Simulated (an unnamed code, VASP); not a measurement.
# Two plane-wave programs on WS2

```
W S
1.0
     3.18321    0.00000    0.00000
    -1.59160    2.75674    0.00000
     0.00000    0.00000   23.66876
W S
2 4
Direct
  0.66667 0.33333 0.36268
  0.33333 0.66667 0.63732
  0.66667 0.33333 0.70318
  0.33333 0.66667 0.42856
  0.66667 0.33333 0.57144
  0.33333 0.66667 0.29682
```

Alike in both runs: task relaxation of cell and atoms; functional LDA; k mesh 7 × 7 × 2; occupations fermi-dirac, width 0.05 eV; no spin polarisation; Hubbard terms W d U = 8.0 eV.

|  | VASP | unnamed code |
| --- | --- | --- |
| version | VASP 6.6.1 | unnamed code |
| potentials or method | VASP PAW LDA potentials, release 64 (W_sv, S) | unnamed-code PAW |
| plane-wave cutoff (eV) | 600 | 420 |
| valence electrons in the cell | 52 | 52 |

|  | VASP | unnamed code | unnamed code less VASP |
| --- | --- | --- | --- |
| gap on the k mesh at the Fermi level, each at its own relaxed structure (eV) | 1.47 | 1.45 | -0.013 |
| relaxed volume (Å³/atom) | 32.82 | 33.47 | +0.650 |
| relaxed length of the cell vector where the two differ most in proportion (Å) | 22.581 | 23.428 | +0.8471 |

LDA's correlation is that of Perdew and Zunger in VASP and of Perdew and Wang (1992) in the unnamed code. The programs project onto different local orbitals, so the same U acts differently, and such runs can settle in different states.

Spin-orbit coupling is off throughout. Noted on the unnamed code's run: odd divisions of the mesh miss points on the zone boundary, where band edges often lie, so the gap on the mesh can be too wide; the plane-wave basis is chosen anew once the cell has moved, so the energies of steps on either side of that aren't comparable.

Cost of the runs:

|  | VASP | unnamed code |
| --- | --- | --- |
| wall time | not given | 29 s |
| run on | 1 core | 2 threads |
| processor | Intel Xeon Platinum 8259CL (Skylake/Cascade Lake) | Arm Neoverse V2 |
| launch command | `mpirun -np 1 vasp_std > vasp.out` | `dft run input.yaml --threads 2 --pin off --max-ram 5632MiB --backend cpu --events-out ev --progress --plain --runs-dir out` |

Each time is that of a single run on a shared host, so it is rough. The unnamed code's time covers its whole relaxation, of 6 steps. The unnamed code was a development build.
